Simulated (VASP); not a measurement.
Write the native input for VASP 6.6.1 that does the following.

```yaml
Task: single point
Functional: LDA
Potentials_or_basis: VASP PAW LDA potentials, release 64 (Bi_d, Te)
Cutoff: 520 eV
k_mesh: 5 × 5 × 5
Occupations: fermi-dirac, width 0.1 eV
Spin: no spin polarisation
Dipole_correction: no
Further_INCAR_settings: ALGO = Normal; EDIFF = 1e-06; NBANDS = 32
```

The structure of Bi2Te3 lies in POSCAR:

```
Bi2Te3
1.0
    2.2658891269      1.3082116261     10.2051367918
   -2.2658891269      1.3082116261     10.2051367918
    0.0000000000     -2.6164232522     10.2051367918
Bi Te
2 3
Direct
    0.1880000000      0.1880000000      0.1880000000
    0.5980000000      0.5980000000      0.5980000000
    0.3890000000      0.3890000000      0.3890000000
    0.8000000000      0.8000000000      0.8000000000
    0.0000000000      0.0000000000      0.0000000000
```

One way to write it, as run:

INCAR

```
PREC     = Accurate       # precision mode
ENCUT    = 520            # plane-wave cutoff, eV
EDIFF    = 1E-6           # SCF threshold, eV
ISMEAR   = -1             # smearing method
SIGMA    = 0.1            # smearing width, eV
LREAL    = False          # projectors in reciprocal space
LASPH    = True           # aspherical terms in the spheres
NELM     = 60             # most SCF steps
ALGO     = Normal         # electronic algorithm
ISIF     = 2              # what is computed and relaxed
LWAVE    = False          # write WAVECAR
LCHARG   = False          # write CHGCAR
GGA      = CA             # functional
NBANDS   = 32             # bands
```

KPOINTS

```
Automatic mesh
0
Gamma
  5 5 5
```

Potentials or basis: VASP PAW LDA potentials, release 64 (Bi_d, Te).

Command:

```bash
$ cat potpaw_LDA.64/Bi_d/POTCAR potpaw_LDA.64/Te/POTCAR > POTCAR
$ mpirun -np 1 vasp_std > vasp.out
```

Results of the run:

```yaml
Pressure: -4.8 GPa
Largest_force: 1.034 eV/Å
Band_gap_on_the_k_mesh: zero (bands 24 and 25 overlap by 0.05 eV)
```

Caveat: the cell stands under tension; spin-orbit coupling is left out, which moves the levels of the heavy elements; forces of over 1 eV/Å act on the atoms, so gaps and moduli don't describe the material at rest.

Run time: 4 min on 1 thread of Intel(R) Xeon(R) 6975P-C (Granite Rapids) (shared host), peak memory 0.71 GiB.
